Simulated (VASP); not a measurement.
# Ga2AsP (P-4m2) in VASP: further runs

Aim: see how the results for Ga2AsP move with the level of theory and the settings. Levels: PBE, r2SCAN. Tasks: single point.

Everything below comes from runs of VASP 6.6.1. Logs are shortened: lines on timing, memory, paths and dates and some standing lists are left out, and cuts for length are marked.

### Step 1. The cell of the first run

Symmetry: P-4m2, No. 115, tetragonal system. Conventional cell: a = 4.057 Å, b = 4.057 Å, c = 11.452 Å, α = 90.00°, β = 90.00°, γ = 90.00°. P (site symmetry 2mm) has 4 Ga at 2.45 Å within 3.2 Å. Ga (site symmetry -4m2) has 4 P at 2.45 Å within 3.2 Å. Ga (site symmetry 2mm) has 2 P at 2.45 Å and 2 As at 2.51 Å within 3.2 Å. Within 3.3 Å of Ga (site symmetry -4m2) lie 4 As at 2.51 Å. As (site symmetry 2mm) has 4 Ga at 2.51 Å within 3.3 Å.

### Step 2. Single point, PBE (23.56 Å³/atom)

File INCAR:

```
SYSTEM = Ga2AsP
PREC     = Accurate       ! precision mode
ENCUT    = 520            ! plane-wave cutoff, eV
EDIFF    = 1E-7           ! SCF threshold, eV
ISMEAR   = 0              ! smearing method
SIGMA    = 0.01           ! smearing width, eV
LREAL    = .FALSE.        ! projectors in reciprocal space
LASPH    = .TRUE.         ! aspherical terms in the spheres
NELM     = 100            ! most SCF steps
ALGO     = Normal         ! electronic algorithm
ISIF     = 2              ! what is computed and relaxed
LWAVE    = .FALSE.        ! write WAVECAR
LCHARG   = .FALSE.        ! write CHGCAR
GGA      = PE             ! functional
NBANDS   = 46             ! bands
```

File KPOINTS:

```
regular mesh
0
G
  6 6 2
  0 0 0
```

File POSCAR:

```
Ga2AsP
1.0
    4.0570447105      0.0000000000      0.0000000000
    0.0000000000      4.0570447105      0.0000000000
    0.0000000000      0.0000000000     11.4521679626
P Ga As
2 4 2
Direct
    0.5000000000      0.0000000000      0.1203587626
    0.0000000000      0.5000000000      0.8796412374
    0.5000000000      0.5000000000      0.0000000000
    0.0000000000      0.0000000000      0.7593580544
    0.5000000000      0.5000000000      0.5000000000
    0.0000000000      0.0000000000      0.2406419456
    0.5000000000      0.0000000000      0.6296054517
    0.0000000000      0.5000000000      0.3703945483
```

Potentials or basis: VASP PAW PBE potentials, release 64 (P, Ga_d, As).

Launch:

```bash
$ cat potpaw_PBE.64/P/POTCAR potpaw_PBE.64/Ga_d/POTCAR potpaw_PBE.64/As/POTCAR > POTCAR
$ mpirun -np 1 vasp_std > vasp.out
```

OUTCAR:

```text
SYSTEM = Ga2AsP
   PREC = Accurate
   ENCUT = 520
   EDIFF = 1E-7
   ISMEAR = 0
   LREAL = .FALSE.
   LASPH = .TRUE.
   NELM = 100
   ISIF = 2
   GGA = PE

 ion  position               nearest neighbor table
   1  0.500  0.000  0.120-   6 2.45   6 2.45   3 2.45   3 2.45
   2  0.000  0.500  0.880-   4 2.45   4 2.45   3 2.45   3 2.45
   3  0.500  0.500  0.000-   1 2.45   2 2.45   1 2.45   2 2.45
   4  0.000  0.000  0.759-   2 2.45   2 2.45   7 2.51   7 2.51
   5  0.500  0.500  0.500-   7 2.51   8 2.51   7 2.51   8 2.51
   6  0.000  0.000  0.241-   1 2.45   1 2.45   8 2.51   8 2.51
   7  0.500  0.000  0.630-   5 2.51   5 2.51   4 2.51   4 2.51
   8  0.000  0.500  0.370-   5 2.51   5 2.51   6 2.51   6 2.51

  LATTYP: Found a simple tetragonal cell.
 ALAT       =     4.0570447105
 C/A-ratio  =     2.8227857418

  Lattice vectors:

 A1 = (   4.0570447105,   0.0000000000,   0.0000000000)
 A2 = (   0.0000000000,   4.0570447105,   0.0000000000)
 A3 = (   0.0000000000,   0.0000000000,  11.4521679626)

Analysis of symmetry for initial positions (statically):
=====================================================================
 Subroutine PRICEL returns:
 Original cell was already a primitive cell.

 Routine SETGRP: Setting up the symmetry group for a
 simple tetragonal supercell.

 Subroutine GETGRP returns: Found  8 space group operations
 (whereof  8 operations were pure point group operations)
 out of a pool of 16 trial point group operations.

The static configuration has the point symmetry D_2d.

Analysis of symmetry for dynamics (positions and initial velocities):
=====================================================================
 Subroutine PRICEL returns:
 Original cell was already a primitive cell.

 Routine SETGRP: Setting up the symmetry group for a
 simple tetragonal supercell.

 Subroutine GETGRP returns: Found  8 space group operations
 (whereof  8 operations were pure point group operations)
 out of a pool of 16 trial point group operations.

The dynamic configuration has the point symmetry D_2d.

 Subroutine INISYM returns: Found  8 space group operations
 (whereof  8 operations are pure point group operations),
 and found     1 'primitive' translations

----------------------------------------------------------------------------------------

                                     Primitive cell
[... 101 lines left out ...]
   NSW    =      0    number of steps for IOM
   IBRION =     -1    ionic relax: 0-MD 1-quasi-New 2-CG
   NFREE  =      0    steps in history (QN), initial steepest desc. (CG)
   ISIF   =      2    stress and relaxation
   ISYM   =      2    0-nonsym 1-usesym 2-fastsym
   POTIM  = 0.5000    time-step for ionic-motion
   TEBEG  =    0.0;   TEEND  =   0.0 temperature during run
   PSTRESS=    0.0 pullay stress
   NELECT =      72.0000    total number of electrons
   NUPDOWN=      -1.0000    fix difference up-down
   EMIN   =  10.00;   EMAX   =-10.00  energy-range for DOS
   EFERMI =   0.00;   METHOD = LEGACY
   ISMEAR =     0;   SIGMA  =   0.01  broadening in eV -4-tet -1-fermi 0-gaus
   EFERMI_NEDOS =   21; number of points for ismear=-14 and -15
   IALGO  =     38    algorithm
   IMIX   =      4    mixing-type and parameters
     AMIX     =   0.40;   BMIX     =  1.00
     AMIX_MAG =   1.60;   BMIX_MAG =  1.00
  volume/ion in A,a.u.               =      23.56       159.01
  Fermi-wavevector in a.u.,A,eV,Ry     =   1.187818  2.244651 19.196617  1.410912
  Thomas-Fermi vector in A             =   2.323961
   LORBIT       =      0    0 simple, 1 ext, 2 COOP (PROOUT), +10 PAW based schemes
   GGA     = PE    functional components
   LHFCALC =     F    Hartree Fock is set to
   AEXX    =    0.0000 exact exchange contribution
   IVDW    =     0    specifies the selected vdW correction
   LEPSILON=     F    determine dielectric tensor
   LRPA    =     F    only Hartree local field effects (RPA)
 non-spin polarized calculation
 Gauss-broadening in eV      SIGMA  =   0.01
  energy-cutoff  :      520.00
  volume of cell :      188.50
 maximum number of plane-waves:      5133
   NGX = 15   NGY = 15   NGZ = 43

 number of electron      72.0000074 magnetization

 Free energy of the ion-electron system (eV)
  ---------------------------------------------------
  ext. energy  EPLUGINS =         0.00000000
  ---------------------------------------------------
  free energy    TOTEN  =       -34.59270181 eV

  energy without entropy =      -34.59270181  energy(sigma->0) =      -34.59270181

 E-fermi :   3.4865     XC(G=0):  -9.2793

 val. band max:        3.4240481994   @ k =   0.0000   0.0000   0.0000
 cond. band min:       3.7924486701   @ k =   0.0000   0.0000   0.0000
 fundamental gap:      0.3684004707
 Fermi energy:         3.4865446987

 k-point     1 :       0.0000    0.0000    0.0000
  band No.  band energies     occupation
      1     -11.2626      2.00000
      2     -11.2125      2.00000
      3     -11.2083      2.00000
      4     -11.1960      2.00000
      5     -11.1960      2.00000
      6     -11.1585      2.00000
[... 969 lines left out ...]
     45      11.1253      0.00000
     46      11.1341      0.00000

------------------------ aborting loop because EDIFF is reached ----------------------------------------

  FORCE on cell =-STRESS in cart. coord.  units (eV):
  Direction    XX          YY          ZZ          XY          YZ          ZX
  --------------------------------------------------------------------------------------
  -------------------------------------------------------------------------------------
  Total       -4.0034077     -4.0034077     -3.9948100      0.0000000      0.0000000      0.0000000
  in kB      -34.0277396    -34.0277396    -33.9546620      0.0000000      0.0000000      0.0000000
  external PRESSURE =     -34.0033804 kB  Pullay stress =       0.0000000 kB

 VOLUME and BASIS-vectors are now :
 -----------------------------------------------------------------------------
  energy-cutoff  :      520.00
  volume of cell :      188.50
      direct lattice vectors                 reciprocal lattice vectors
     4.057044710  0.000000000  0.000000000     0.246484836  0.000000000  0.000000000
     0.000000000  4.057044710  0.000000000     0.000000000  0.246484836  0.000000000
     0.000000000  0.000000000 11.452167963     0.000000000  0.000000000  0.087319711

 POSITION                                       TOTAL-FORCE (eV/Angst)
 -----------------------------------------------------------------------------------
      2.02852      0.00000      1.37837         0.000000     -0.000000     -0.007805
      0.00000      2.02852     10.07380         0.000000     -0.000000      0.007805
      2.02852      2.02852      0.00000         0.000000      0.000000      0.000000
      0.00000      0.00000      8.69630         0.000000     -0.000000     -0.001858
      2.02852      2.02852      5.72608        -0.000000     -0.000000      0.000000
      0.00000      0.00000      2.75587         0.000000     -0.000000      0.001858
      2.02852      0.00000      7.21035         0.000000     -0.000000      0.006504
      0.00000      2.02852      4.24182         0.000000     -0.000000     -0.006504
 -----------------------------------------------------------------------------------
    total drift:                                0.000000      0.000000     -0.000000

  FREE ENERGIE OF THE ION-ELECTRON SYSTEM (eV)
  ---------------------------------------------------
  free  energy   TOTEN  =       -34.5927018121 eV

  energy  without entropy=      -34.5927018121  energy(sigma->0) =      -34.59270181
```

OSZICAR:

```text
N       E                     dE             d eps       ncg     rms          rms(c)
DAV:   1     0.624614812506E+03    0.62461E+03   -0.32795E+04  1968   0.219E+03
DAV:   2     0.704848864496E+02   -0.55413E+03   -0.53414E+03  1918   0.582E+02
DAV:   3    -0.290493483741E+02   -0.99534E+02   -0.95635E+02  2186   0.170E+02
DAV:   4    -0.351503758522E+02   -0.61010E+01   -0.60562E+01  2244   0.417E+01
DAV:   5    -0.353629119318E+02   -0.21254E+00   -0.21226E+00  2332   0.765E+00    0.667E+00
DAV:   6    -0.346432054522E+02    0.71971E+00   -0.14568E+00  2644   0.118E+01    0.386E+00
DAV:   7    -0.345903429785E+02    0.52862E-01   -0.68308E-01  2158   0.330E+00    0.140E+00
DAV:   8    -0.345919527574E+02   -0.16098E-02   -0.12398E-01  2400   0.438E+00    0.192E-01
DAV:   9    -0.345916418322E+02    0.31093E-03   -0.16918E-02  2382   0.198E+00    0.104E-01
DAV:  10    -0.345921491596E+02   -0.50733E-03   -0.32574E-03  2392   0.657E-01    0.877E-02
DAV:  11    -0.345924978335E+02   -0.34867E-03   -0.84022E-04  2234   0.196E-01    0.398E-02
DAV:  12    -0.345926714166E+02   -0.17358E-03   -0.15030E-04  2360   0.126E-01    0.150E-02
DAV:  13    -0.345927002053E+02   -0.28789E-04   -0.61832E-05  2398   0.639E-02    0.563E-03
DAV:  14    -0.345927014831E+02   -0.12779E-05   -0.94544E-06  2352   0.583E-02    0.314E-03
DAV:  15    -0.345927017890E+02   -0.30587E-06   -0.13987E-06  2146   0.127E-02    0.132E-03
DAV:  16    -0.345927018121E+02   -0.23103E-07   -0.21853E-07  1648   0.707E-03
   1 F= -.34592702E+02 E0= -.34592702E+02  d E =-.170763E-20
```

Wall time 1.8 min (1 thread of Intel Xeon 6975P-C (Granite Rapids), shared host); peak memory 0.35 GiB.

Results:

| Property | Result |
| --- | --- |
| Free energy | -34.5927 eV |
| Pressure | -3.4 GPa |
| Largest force | 0.008 eV/Å |
| Band gap on the k mesh | 0.37 eV |

Forces in eV/Å, atoms in the order of the input:
```
P    0.000  0.000 -0.008
P    0.000  0.000  0.008
Ga   0.000  0.000  0.000
Ga   0.000  0.000 -0.002
Ga   0.000  0.000  0.000
Ga   0.000  0.000  0.002
As   0.000  0.000  0.007
As   0.000  0.000 -0.007
```

Levels at points of the mesh, in eV from the valence-band top:
| k point | band 33 | band 34 | band 35 | band 36 | band 37 | band 38 | band 39 | band 40 |
| --- | --- | --- | --- | --- | --- | --- | --- | --- |
| (0.00, 0.00, 0.00) | -1.44 | -0.05 | 0.00 | 0.00 | 0.37 | 1.56 | 1.66 | 2.07 |
| (0.50, 0.00, 0.00) | -1.03 | -1.03 | -0.79 | -0.78 | 1.00 | 1.00 | 2.65 | 2.65 |
| (0.50, 0.50, 0.00) | -2.39 | -2.39 | -2.38 | -2.38 | 1.69 | 1.69 | 1.75 | 1.75 |
| (0.00, 0.00, 0.50) | -0.75 | -0.75 | -0.41 | -0.41 | 1.47 | 1.64 | 1.95 | 2.26 |
| (0.50, 0.00, 0.50) | -1.37 | -1.36 | -0.79 | -0.78 | 1.93 | 1.93 | 2.09 | 2.09 |
| (0.50, 0.50, 0.50) | -2.78 | -2.72 | -2.62 | -2.62 | 2.55 | 2.55 | 2.71 | 2.73 |

Caveat: the cell stands under tension.

### Step 3. Single point, r2SCAN (20.17 Å³/atom)

This run uses another cell than the first one, of 20.17 Å³/atom.

File POSCAR:

```
Ga2AsP
1.0
    3.8518194640      0.0000000000      0.0000000000
    0.0000000000      3.8518194640      0.0000000000
    0.0000000000      0.0000000000     10.8772349697
P Ga As
2 4 2
Direct
    0.5000000000      0.0000000000      0.1207086257
    0.0000000000      0.5000000000      0.8792913743
    0.5000000000      0.5000000000      0.0000000000
    0.0000000000      0.0000000000      0.7587346624
    0.5000000000      0.5000000000      0.5000000000
    0.0000000000      0.0000000000      0.2412653376
    0.5000000000      0.0000000000      0.6292649910
    0.0000000000      0.5000000000      0.3707350090
```

File INCAR.step1:

```
ALGO = Normal
EDIFF = 1E-4
ENCUT = 520
GGA = PE
ISMEAR = 0
LASPH = T
LCHARG = F
LREAL = F
LWAVE = T
NBANDS = 46
NELM = 80
PREC = Accurate
SIGMA = 0.01
```

File INCAR.step2:

```
ALGO = Normal
EDIFF = 1E-7
ENCUT = 520
ISIF = 2
ISMEAR = 0
ISTART = 1
LASPH = T
LCHARG = T
LELF = T
LMIXTAU = T
LREAL = F
LVHAR = T
LWAVE = F
METAGGA = R2SCAN
NBANDS = 46
NELM = 80
PREC = Accurate
SIGMA = 0.01
```

File KPOINTS:

```
k-points
0
Gamma
  6 6 2
```

Potentials or basis: VASP PAW PBE potentials, release 64 (P, Ga_d, As).

Launch:

```bash
$ cat potpaw_PBE.64/P/POTCAR potpaw_PBE.64/Ga_d/POTCAR potpaw_PBE.64/As/POTCAR > POTCAR
$ cp INCAR.step1 INCAR
$ mpirun -np 1 vasp_std > vasp.out
$ cp INCAR.step2 INCAR
$ mpirun -np 1 vasp_std > vasp.out
```

Wall time 5.7 min (1 thread of Intel Xeon 6975P-C (Granite Rapids), shared host); peak memory 0.36 GiB.

The run converged. Its results:

```yaml
Free_energy: -96.7817 eV
Pressure: 5.8 GPa
Largest_force: 0.039 eV/Å
Band_gap_on_the_k_mesh: 1.57 eV (least direct gap 1.63 eV)
```

Forces on the atoms (eV/Å):
```
P    0.000  0.000  0.007
P    0.000  0.000 -0.007
Ga   0.000  0.000  0.000
Ga   0.000  0.000  0.039
Ga   0.000  0.000  0.000
Ga   0.000  0.000 -0.039
As   0.000  0.000 -0.005
As   0.000  0.000  0.005
```

Levels at points of the mesh, in eV from the valence-band top:
```
           k point  band 34  band 35  band 36  band 37  band 38  band 39
(0.00, 0.00, 0.00)    -0.04     0.00     0.00     1.63     1.72     2.10
(0.50, 0.00, 0.00)    -1.30    -1.05    -1.03     1.83     1.83     3.35
(0.50, 0.50, 0.00)    -3.03    -3.03    -3.03     1.68     1.68     1.95
(0.00, 0.00, 0.50)    -0.94    -0.58    -0.58     1.57     1.67     2.64
(0.50, 0.00, 0.50)    -1.68    -1.05    -1.04     2.73     2.74     2.99
(0.50, 0.50, 0.50)    -3.47    -3.36    -3.36     2.74     2.74     3.04
```

Caveat: the cell stands under pressure; the PAW data sets were made with another functional, which shifts forces and pressure a little. A k mesh can miss the band edges.

[end of part 1 of 2]
